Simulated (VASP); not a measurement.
Input of a VASP 6.6.1 run:

INCAR

```
  PREC = Accurate
  ENCUT = 520
  EDIFF = 1E-6
  ISMEAR = -1
  SIGMA = 0.01
  LREAL = Auto
  LASPH = T
  NELM = 120
  ALGO = Normal
  ISIF = 2
  LWAVE = F
  LCHARG = T
  GGA = PE
  LELF = T
  LVHAR = T
  NBANDS = 129
  NELECT = 202.0
  GGA_COMPAT = F
  ISYM = -1
```

Contents of KPOINTS:

```
explicit points
1
Reciprocal
  0.25000000   0.25000000   0.25000000 1
```

Contents of POSCAR:

```
TiSi18N24
1.0
    7.6633883300      0.0000000000      0.0000000000
   -3.8316941700      6.6366889800      0.0000000000
    0.0000000000      0.0000000000      8.7784169900
Si N Ti
18 24 1
Direct
    0.2275387125      0.8247361021      0.2490682548
    0.4066608372      0.2316090154      0.0851167131
    0.8212523853      0.5901151933      0.0845686644
    0.1752784356      0.4065819580      0.2487045218
    0.5895410269      0.7651554887      0.2487834655
    0.7670565905      0.1724322178      0.0850220491
    0.2333919342      0.8269918956      0.5812304207
    0.4088301922      0.2338455222      0.4141107678
    0.8215208782      0.5898533157      0.4143416751
    0.1754570118      0.4151550582      0.5811372376
    0.5902905889      0.7623176278      0.5806185792
    0.7686952557      0.1727160943      0.4144489837
    0.2268218725      0.8243291220      0.9190143290
    0.4098404785      0.2374896586      0.7545296615
    0.8238351637      0.5887405620      0.7525124413
    0.1760460889      0.4070900427      0.9197474908
    0.5910257327      0.7671879781      0.9185434013
    0.7652223717      0.1719221744      0.7533023332
    0.3302831128      0.6671831411      0.2519837008
    0.6652899831      0.3301394727      0.0845205919
    0.9659620146      0.6663723452      0.2505676140
    0.2944940927      0.9697709233      0.0832487225
    0.6669123700      0.6976082522      0.0828390814
    0.3330394315      0.3035094768      0.2505786638
    0.0298043024      0.3278972401      0.0833567146
    0.6987735184      0.0268400403      0.2511001702
    0.3342815384      0.6713031172      0.5853926745
    0.6665526013      0.3297633815      0.4213742642
    0.9676877344      0.6802690338      0.5835671746
    0.2921718370      0.9713578592      0.4171426356
    0.6621219150      0.6911640750      0.4158445656
    0.3201514435      0.2925877657      0.5846924344
    0.0313575733      0.3264222576      0.4171435470
    0.7187928455      0.0279092482      0.5842924762
    0.3312433631      0.6679842936      0.9128287035
    0.6660909792      0.3302609188      0.7479915807
    0.9660266030      0.6638233332      0.9171765262
    0.2790820792      0.9717603190      0.7483205694
    0.6795181250      0.7086062062      0.7481826174
    0.3362789930      0.3071921867      0.9186366983
    0.0316323045      0.3153885931      0.7483166962
    0.6972488597      0.0280564602      0.9170624965
    0.0141888450      0.0158500723      0.6401746473
```

Potentials or basis: VASP PAW PBE potentials, release 64 (Si, N, Ti_sv).

Launch:

```bash
$ cat potpaw_PBE.64/Si/POTCAR potpaw_PBE.64/N/POTCAR potpaw_PBE.64/Ti_sv/POTCAR > POTCAR
$ mpirun -np 1 vasp_std > vasp.out
```

What does it give for the largest force?

1.119 eV/Å.

Forces in eV/Å, atoms in the order of the input:
```
Si   0.045  0.002 -0.019
Si  -0.006 -0.010  0.002
Si   0.006  0.008 -0.004
Si  -0.015  0.014 -0.008
Si   0.002  0.021 -0.029
Si   0.002  0.017 -0.008
Si   0.029  0.019 -0.076
Si  -0.022 -0.065  0.026
Si  -0.007  0.006 -0.024
Si   0.084 -0.100 -0.068
Si  -0.015  0.047 -0.052
Si  -0.017  0.047 -0.016
Si   0.031 -0.008 -0.010
Si   0.024  0.009 -0.056
Si   0.021  0.025 -0.012
Si   0.004  0.015 -0.027
Si  -0.001  0.029 -0.011
Si  -0.026  0.008 -0.038
N    0.030 -0.005 -0.057
N   -0.006  0.012 -0.009
N    0.004  0.038 -0.017
N    0.016  0.010 -0.027
N    0.013  0.006 -0.029
N   -0.033 -0.034  0.004
N   -0.005  0.010 -0.031
N    0.031  0.016 -0.024
N    0.007 -0.053  0.002
N   -0.026  0.034 -0.006
N   -0.033  0.118 -0.006
N    0.193 -0.017 -0.098
N    0.020  0.051 -0.039
N   -0.002 -0.086  0.013
N   -0.112  0.151 -0.083
N   -0.108  0.033 -0.033
N    0.023 -0.006 -0.027
N    0.005  0.043 -0.002
N    0.016  0.010 -0.005
N   -0.001 -0.010  0.007
N    0.068  0.150 -0.025
N   -0.018 -0.033 -0.033
N    0.004 -0.035 -0.011
N   -0.004  0.013 -0.010
Ti  -0.220 -0.500  0.976
```

Caveat: the cell carries a net charge on a neutralising background, which shifts energy and pressure.

Timing: the PBE single point behind this (43 atoms in its input) took 5.9 min on one MPI rank of Intel Xeon Platinum 8259CL (Skylake/Cascade Lake). The host was shared with other jobs, which can slow a run.
